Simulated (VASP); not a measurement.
A run of VASP 6.6.1:

Contents of INCAR:

```
SYSTEM = WS2
PREC = Accurate ; ENCUT = 500
EDIFF = 1E-6 ; ISMEAR = 0
SIGMA = 0.01 ; LREAL = .False.
LASPH = .True. ; NELM = 120
ALGO = Normal ; ISIF = 2
LWAVE = .False. ; LCHARG = .False.
GGA = PE ; NBANDS = 20
GGA_COMPAT = .False.
```

File KPOINTS:

```
regular mesh
0
Gamma
  2 2 2
  0 0 0
```

Contents of POSCAR:

```
WS2
1.0
    1.4711708300      0.8493814800      5.7015643800
   -1.4711708300      0.8493814800      5.7015643800
    0.0000000000     -1.6987619900      5.7015643800
W S
1 2
Direct
    0.0044212452      0.0044212452      0.0044212452
    0.2477000000      0.2477000000      0.2477000000
    0.4190000000      0.4190000000      0.4190000000
```

Potentials or basis: VASP PAW PBE potentials, release 64 (W_sv, S).

Command:

```sh
$ cat potpaw_PBE.64/W_sv/POTCAR potpaw_PBE.64/S/POTCAR > POTCAR
$ mpirun -np 1 vasp_std > vasp.out
```

Hardware: 1 thread of Intel(R) Xeon(R) 6975P-C (Granite Rapids), on a shared host.

Estimate the wall time of this run.

Wall time 9.7 s on 1 thread of Intel(R) Xeon(R) 6975P-C (Granite Rapids), on a shared host, peak memory 0.31 GiB. Counts: scf iterations 14, k points 4.
